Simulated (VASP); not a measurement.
The system is Si2Ni.

```xyz
3
Lattice="0.0000 2.6932 2.6932 2.6932 0.0000 2.6932 2.6932 2.6932 0.0000" Properties=species:S:1:pos:R:3 pbc="T T T"
Si    1.3466    1.3466    1.3466
Si    4.0397    4.0397    4.0397
Ni    0.0000    0.0000    0.0000
```

| Property | Result |
| --- | --- |
| Program | VASP 6.6.1 |
| Task | relaxation of cell and atoms |
| Functional | PBE |
| Potentials or basis | VASP PAW PBE potentials, release 64 (Si, Ni) |
| Cutoff | 600 eV |
| k mesh | 12 × 12 × 12 |
| Occupations | fermi-dirac, width 0.5 eV |
| Spin | no spin polarisation |

At the start: pressure 7.2 GPa; volume 13.02 Å³/atom.

Task: How do energy, volume and symmetry change on relaxing?

Result: Over 3 steps the energy falls by 14.3 meV/atom and the volume is 13.69 Å³/atom (+5.1 %); space group Fm-3m (No. 225, to 0.1 Å) before and after.

The path:
```
step  energy change (eV)  largest force (eV/Å)  pressure (GPa)  volume (Å³)
   1              0.0000                0.0000            7.21        39.07
   2             -0.0247                0.0000           -3.97        42.48
   3             -0.0428                0.0000           -0.02        41.07
```

Final structure:
```
CELL_PARAMETERS angstrom
0.00000 2.73835 2.73835
2.73835 0.00000 2.73835
2.73835 2.73835 0.00000
ATOMIC_POSITIONS crystal
Si 0.25000 0.25000 0.25000
Si 0.75000 0.75000 0.75000
Ni 0.00000 0.00000 0.00000
```

Caveat: so wide a smearing shifts energies and pressures.

Run time: the PBE cell relaxation behind this (3 atoms in its input) took 2.6 min on one MPI rank of Intel Xeon (Emerald Rapids). The command was `mpirun -np 1 vasp_std > vasp.out`. The host was shared with other jobs.
